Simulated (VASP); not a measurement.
Fe, 6 atoms in the cell. The cell holds a slab with vacuum, 6 atoms: a = 4.004 Å, b = 4.004 Å, c = 20.087 Å, α = 90.00°, β = 90.00°, γ = 120.00°. 

| Quantity | Value |
| --- | --- |
| Program | VASP 6.6.1 |
| Task | single point |
| Functional | PBE |
| Potentials or basis | VASP PAW PBE potentials, release 64 (Fe) |
| Cutoff | 520 eV |
| k mesh | 11 × 11 × 1 |
| Occupations | fermi-dirac, width 0.1 eV |
| Spin | collinear spin, ferromagnetic start |
| Starting moments | [2.5, 2.5, 2.5, 2.5, 2.5, 2.5] μB |
| Dipole correction | yes |
| Further INCAR settings | ALGO = Normal; EDIFF = 1e-06; NBANDS = 37 |

Potentials or basis: VASP PAW PBE potentials, release 64 (Fe).

Command:

```sh
$ cat potpaw_PBE.64/Fe/POTCAR > POTCAR
$ mpirun -np 2 vasp_std > vasp.out
```

Hardware: 2 MPI ranks on Intel(R) Xeon(R) Platinum 8259CL CPU @ 2.50GHz (Skylake/Cascade Lake), on a shared host.

**Question.** Estimate the wall time of this run.

**Answer.** Run time: 7.8 min on 2 MPI ranks on Intel(R) Xeon(R) Platinum 8259CL CPU @ 2.50GHz (Skylake/Cascade Lake), on a shared host, peak memory 0.58 GiB a rank. Counts: scf iterations 35, k points 16.
